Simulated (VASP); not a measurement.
ZnS, 4 atoms in the cell. It takes space group P6_3mc (No. 186, hexagonal). The conventional cell has a = 3.807 Å, b = 3.807 Å, c = 6.305 Å, α = 90.00°, β = 90.00°, γ = 120.00°. Zn (site symmetry 3m) has 4 S at 2.34 to 2.36 Å within 3.1 Å. S (site symmetry 3m) has 4 Zn at 2.34 to 2.36 Å within 3.1 Å. 

```yaml
Program: VASP 6.6.1
Task: single point
Functional: PBE
Dispersion: D4
Potentials_or_basis: VASP PAW PBE potentials, release 64 (Zn, S)
Cutoff: 500 eV
k_mesh: 12 × 12 × 4
Occupations: tetrahedron
Spin: no spin polarisation
Dipole_correction: no
Further_INCAR_settings: ALGO = Normal; EDIFF = 1e-06; NBANDS = 26
```

Potentials or basis: VASP PAW PBE potentials, release 64 (Zn, S).

Launch:

```bash
$ cat potpaw_PBE.64/Zn/POTCAR potpaw_PBE.64/S/POTCAR > POTCAR
$ mpirun -np 1 vasp_std > vasp.out
```

Hardware: 1 thread of Intel(R) Xeon(R) Processor (Emerald Rapids), with other jobs on the host.

Task: How long does it take, and how much memory?

Result: Wall time 91 s on 1 thread of Intel(R) Xeon(R) Processor (Emerald Rapids), on a shared host, peak memory 0.24 GiB. Counts: scf iterations 14, k points 57.
